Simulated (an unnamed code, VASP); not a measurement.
## Two plane-wave programs on Si

```
Si
1.0
     0.00000    2.73573    2.73573
     2.73573    0.00000    2.73573
     2.73573    2.73573    0.00000
Si
2
Direct
  0.00000 0.00000 0.00000
  0.25000 0.25000 0.25000
```

Change from the starting cell: hydrostatic strain +0.5%.

Alike in both runs: task single point; functional HSE06; k mesh 6 × 6 × 6; no spin polarisation.

|  | VASP | unnamed code |
| --- | --- | --- |
| version | VASP 6.6.1 | unnamed code |
| potentials or method | VASP PAW PBE potentials, release 64 (Si) | plane waves, PAW |
| plane-wave cutoff (eV) | 520 | 420 |
| occupations | gaussian, width 0.01 eV | fixed |
| valence electrons in the cell | 8 | 8 |

The unnamed code gave:

- gap on the k mesh at the Fermi level (eV): 1.32
- pressure (GPa): -1.6

Q: Estimate VASP's values.

A: gap on the k mesh at the Fermi level (eV): 1.33; pressure (GPa): -1.9.

The unnamed code's warnings: stress exchange threshold loose, stress scf threshold loose.

How long it took:

- unnamed code: 21 s of wall time on 4 threads of an Intel Xeon at 2.7 GHz, started by `dft run input.yaml --threads 4 --pin off --max-ram 4608MiB --backend cpu --events-out ev --progress --plain --runs-dir out`.

Each run was timed once on a host shared with other jobs, which can slow it. A time includes anything else that the run computed. The unnamed code was a development build.
